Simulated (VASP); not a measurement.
# InAs (F-43m) in VASP: elastic constants with PBE

Aim: the elastic constants of InAs with PBE.

Program: VASP 6.6.1. These are calculated values, not measurements. Logs are shortened: lines on timing, memory, paths and dates and some standing lists are left out, and cuts for length are marked.

### 1 The cell of the first run

It takes space group F-43m (No. 216, cubic). The conventional cell has a = 6.188 Å, b = 6.188 Å, c = 6.188 Å, α = 90.00°, β = 90.00°, γ = 90.00°. Within 3.5 Å of In (site symmetry -43m) lie 4 As at 2.68 Å. Within 3.5 Å of As (site symmetry -43m) lie 4 In at 2.68 Å.

### 2 Elastic constants, PBE

INCAR

```
SYSTEM = InAs
  ALGO = Normal
  EDIFF = 1E-8
  ENCUT = 600
  GGA = PE
  IBRION = 6
  ISIF = 3
  ISMEAR = -1
  LASPH = .TRUE.
  LCHARG = .TRUE.
  LREAL = .FALSE.
  LWAVE = .FALSE.
  NBANDS = 16
  NELM = 100
  NFREE = 2
  NSW = 1
  POTIM = 0.015
  PREC = Accurate
  SIGMA = 0.15
```

KPOINTS

```
k-points
0
G
  12 12 12
  0 0 0
```

POSCAR

```
InAs
1.0
    0.0000000000      3.0938631596      3.0938631596
    3.0938631596      0.0000000000      3.0938631596
    3.0938631596      3.0938631596      0.0000000000
In As
1 1
Direct
    0.0000000000      0.0000000000      0.0000000000
    0.2500000000      0.2500000000      0.2500000000
```

Potentials or basis: VASP PAW PBE potentials, release 64 (In_d, As).

The run is started by

```console
$ cat potpaw_PBE.64/In_d/POTCAR potpaw_PBE.64/As/POTCAR > POTCAR
$ mpirun -np 1 vasp_std > vasp.out
```

OUTCAR:

```text
SYSTEM = InAs
   EDIFF = 1E-8
   ENCUT = 600
   GGA = PE
   IBRION = 6
   ISIF = 3
   ISMEAR = -1
   LASPH = .TRUE.
   LREAL = .FALSE.
   NELM = 100
   NFREE = 2
   NSW = 1
   POTIM = 0.015
   PREC = Accurate

 ion  position               nearest neighbor table
   1  0.000  0.000  0.000-   2 2.68   2 2.68   2 2.68   2 2.68
   2  0.250  0.250  0.250-   1 2.68   1 2.68   1 2.68   1 2.68

  LATTYP: Found a face centered cubic cell.
 ALAT       =     6.1877263192

  Lattice vectors:

 A1 = (   0.0000000000,   3.0938631596,   3.0938631596)
 A2 = (   3.0938631596,   0.0000000000,   3.0938631596)
 A3 = (   3.0938631596,   3.0938631596,   0.0000000000)

Analysis of symmetry for initial positions (statically):
=====================================================================
 Subroutine PRICEL returns:
 Original cell was already a primitive cell.

 Routine SETGRP: Setting up the symmetry group for a
 face centered cubic supercell.

 Subroutine GETGRP returns: Found 24 space group operations
 (whereof 24 operations were pure point group operations)
 out of a pool of 48 trial point group operations.

The static configuration has the point symmetry T_d .

Analysis of symmetry for dynamics (positions and initial velocities):
=====================================================================
 Subroutine PRICEL returns:
 Original cell was already a primitive cell.

 Routine SETGRP: Setting up the symmetry group for a
 face centered cubic supercell.

 Subroutine GETGRP returns: Found 24 space group operations
 (whereof 24 operations were pure point group operations)
 out of a pool of 48 trial point group operations.

The dynamic configuration has the point symmetry T_d .

 Subroutine INISYM returns: Found 24 space group operations
 (whereof 24 operations are pure point group operations),
 and found     1 'primitive' translations

----------------------------------------------------------------------------------------

                                     Primitive cell

  volume of cell :      59.2288

  direct lattice vectors                    reciprocal lattice vectors
     0.000000000  3.093863160  3.093863160    -0.161610250  0.161610250  0.161610250
     3.093863160  0.000000000  3.093863160     0.161610250 -0.161610250  0.161610250
     3.093863160  3.093863160  0.000000000     0.161610250  0.161610250 -0.161610250

  length of vectors
     4.375383240  4.375383240  4.375383240     0.279917165  0.279917165  0.279917165

  position of ions in fractional coordinates (direct lattice)
     0.000000000  0.000000000  0.000000000
     0.250000000  0.250000000  0.250000000

  ion indices of the primitive-cell ions
   primitive index   ion index
                 1           1
                 2           2

----------------------------------------------------------------------------------------

 KPOINTS: k-points

Automatic generation of k-mesh.
 Grid dimensions read from file:
 generate k-points for:   12   12   12

 Generating k-lattice:

  Cartesian coordinates                     Fractional coordinates (reciprocal lattice)
    -0.013467521  0.013467521  0.013467521     0.083333333  0.000000000  0.000000000
     0.013467521 -0.013467521  0.013467521     0.000000000  0.083333333  0.000000000
[... 97 lines left out ...]

 number of electron      17.9999997 magnetization

 Free energy of the ion-electron system (eV)
  ---------------------------------------------------
  ext. energy  EPLUGINS =         0.00000000
  ---------------------------------------------------
  free energy    TOTEN  =        -7.72106246 eV

  energy without entropy =       -7.71655729  energy(sigma->0) =       -7.71880987

------------------------ aborting loop because EDIFF is reached ----------------------------------------

  FORCE on cell =-STRESS in cart. coord.  units (eV):
  Direction    XX          YY          ZZ          XY          YZ          ZX
  --------------------------------------------------------------------------------------
  -------------------------------------------------------------------------------------
  Total        0.0208501      0.0208501      0.0208501     -0.0000000      0.0000000      0.0000000
  in kB        0.5640083      0.5640083      0.5640083     -0.0000000      0.0000000      0.0000000
  external PRESSURE =       0.5640083 kB  Pullay stress =       0.0000000 kB
[... 89 lines left out ...]
  FREE ENERGIE OF THE ION-ELECTRON SYSTEM (eV)
  ---------------------------------------------------
  free  energy   TOTEN  =        -7.7177880169 eV

  energy  without entropy=       -7.7137182970  energy(sigma->0) =       -7.71575316

[... ionic steps 4 to 14 ...]

--------------------------------------- Ionic step       15  -------------------------------------------

 number of electron      17.9999999 magnetization

------------------------ aborting loop because EDIFF is reached ----------------------------------------
[... 67 lines left out ...]
--------------------------------------- Ionic step       17  -------------------------------------------

 number of electron      17.9999997 magnetization

 Free energy of the ion-electron system (eV)
  ---------------------------------------------------
  ext. energy  EPLUGINS =         0.00000000
  ---------------------------------------------------
  free energy    TOTEN  =        -7.72031740 eV

  energy without entropy =       -7.71580107  energy(sigma->0) =       -7.71805923

 E-fermi :   4.1915     XC(G=0):  -8.7939

 val. band max:        3.8630949991   @ k =   0.0000   0.0000   0.0000
 cond. band min:       4.4537849449   @ k =   0.0833   0.0000   0.0000
 fundamental gap:      0.5906899458
 Fermi energy:         4.1914773889

 k-point     1 :       0.0000    0.0000    0.0000
  band No.  band energies     occupation
      1     -10.4328      2.00000
      2     -10.4309      2.00000
      3     -10.4285      2.00000
      4     -10.3310      2.00000
      5     -10.3310      2.00000
      6      -7.6035      2.00000
[... 433 lines left out ...]
      3     -10.3960      2.00000
      4     -10.3301      2.00000
      5     -10.3261      2.00000
      6      -6.2028      2.00000
[... 8 lines left out ...]
     15      13.3162      0.00000
     16      13.7586      0.00000

 [... further k-points ...]
[... 5 lines left out ...]
  --------------------------------------------------------------------------------------
  -------------------------------------------------------------------------------------
  Total        0.0211550      0.0230626      0.0230626      0.0000000      0.0966594      0.0000000
  in kB        0.5722568      0.6238572      0.6238572      0.0000000      2.6146976      0.0000000
  external PRESSURE =       0.6066570 kB  Pullay stress =       0.0000000 kB
[... 17 lines left out ...]
  FREE ENERGIE OF THE ION-ELECTRON SYSTEM (eV)
  ---------------------------------------------------
  free  energy   TOTEN  =        -7.7203173997 eV

  energy  without entropy=       -7.7158010685  energy(sigma->0) =       -7.71805923

 INTERNAL STRAIN TENSORS FROM STRAINED CELLS
 ============================================

 INTERNAL STRAIN TENSOR FOR ION    1 for displacements in x,y,z  (eV/Angst):
          X           Y           Z          XY          YZ          ZX
  --------------------------------------------------------------------------------
  x     0.00000     0.00000     0.00000    -0.00000     6.45700     0.00000
  y     0.00000    -0.00000     0.00000    -0.00000     0.00000     6.45658
  z     0.00000     0.00000    -0.00000     6.45692     0.00000    -0.00000

 INTERNAL STRAIN TENSORS FROM DISPLACED ATOMS
 ============================================

 INTERNAL STRAIN TENSOR FOR ION    1 for displacements in x,y,z  (eV/Angst):
          X           Y           Z          XY          YZ          ZX
  --------------------------------------------------------------------------------
  x     0.00000     0.00000     0.00000     0.00000     6.44743     0.00000
  y     0.00000     0.00000     0.00000     0.00000     0.00000     6.44743
  z     0.00000     0.00000     0.00000     6.44743     0.00000     0.00000

 INTERNAL STRAIN TENSOR FOR ION    2 for displacements in x,y,z  (eV/Angst):
          X           Y           Z          XY          YZ          ZX
  --------------------------------------------------------------------------------
  x     0.00000     0.00000     0.00000     0.00000    -6.44270     0.00000
  y    -0.00000    -0.00000    -0.00000     0.00000     0.00000    -6.44270
  z     0.00000     0.00000     0.00000    -6.44270     0.00000     0.00000

 Eigenvectors and eigenvalues of the dynamical matrix
 ----------------------------------------------------

   1 f  =    5.972558 THz    37.526687 2PiTHz  199.223081 cm-1    24.700503 meV
             X         Y         Z           dx          dy          dz
      0.000000  0.000000  0.000000    -0.628041    0.000000    0.000000
      1.546932  1.546932  1.546932     0.778180    0.000000    0.000000
[... 21 lines left out ...]
   6 f/i=    0.002606 THz     0.016376 2PiTHz    0.086935 cm-1     0.010779 meV
             X         Y         Z           dx          dy          dz
      0.000000  0.000000  0.000000    -0.778180    0.000000    0.000000
      1.546932  1.546932  1.546932    -0.628041    0.000000    0.000000

--------------------------------------------------------------------------------------------------------

 ELASTIC MODULI CONTR FROM IONIC RELAXATION (kBar)
 Direction    XX          YY          ZZ          XY          YZ          ZX
 --------------------------------------------------------------------------------
 XX          -0.0000     -0.0000     -0.0000      0.0000      0.0000     -0.0000
 YY          -0.0000     -0.0000     -0.0000      0.0000      0.0000     -0.0000
 ZZ          -0.0000     -0.0000     -0.0000      0.0000      0.0000     -0.0000
 XY           0.0000      0.0000      0.0000   -169.8363      0.0000      0.0000
 YZ           0.0000      0.0000      0.0000      0.0000   -169.8363      0.0000
 ZX          -0.0000     -0.0000     -0.0000      0.0000      0.0000   -169.8363
 --------------------------------------------------------------------------------

 TOTAL ELASTIC MODULI (kBar)
 Direction    XX          YY          ZZ          XY          YZ          ZX
 --------------------------------------------------------------------------------
 XX         706.4916    374.4003    374.4003      0.0000      0.0000     -0.0000
 YY         374.4003    706.4916    374.4003      0.0000     -0.0000     -0.0000
 ZZ         374.4003    374.4003    706.4916      0.0000      0.0000     -0.0000
 XY           0.0000      0.0000      0.0000    331.9237      0.0000      0.0000
 YZ           0.0000     -0.0000      0.0000      0.0000    331.9237      0.0000
 ZX          -0.0000     -0.0000     -0.0000      0.0000      0.0000    331.9237
 --------------------------------------------------------------------------------
```

Wall time 30 min (1 thread of Intel Xeon 6975P-C (Granite Rapids), shared host); peak memory 0.95 GiB.

What came out:

```yaml
Elastic_constants_C11_C12_C44: 71, 37, 33 GPa
Voigt_bulk_modulus: 49 GPa
Highest_phonon_frequency_at_Γ_LO-TO_splitting_left_out: 199 cm⁻¹
```

Phonon frequencies in cm⁻¹ (negative: imaginary):
| q point | frequencies |
| --- | --- |
| (0.000, 0.000, 0.000) | 0 0 0 199 199 199 |

Elastic tensor in Voigt notation (GPa, in the Cartesian axes of the cell as first typed):
```
71 37 37  0  0  0
37 71 37  0  0  0
37 37 71  0  0  0
 0  0  0 33  0  0
 0  0  0  0 33  0
 0  0  0  0  0 33
```

Clamped-ion elastic tensor (GPa):
```
71 37 37  0  0  0
37 71 37  0  0  0
37 37 71  0  0  0
 0  0  0 50  0  0
 0  0  0  0 50  0
 0  0  0  0  0 50
```

Caveat: spin-orbit coupling is left out, which moves the levels of the heavy elements.
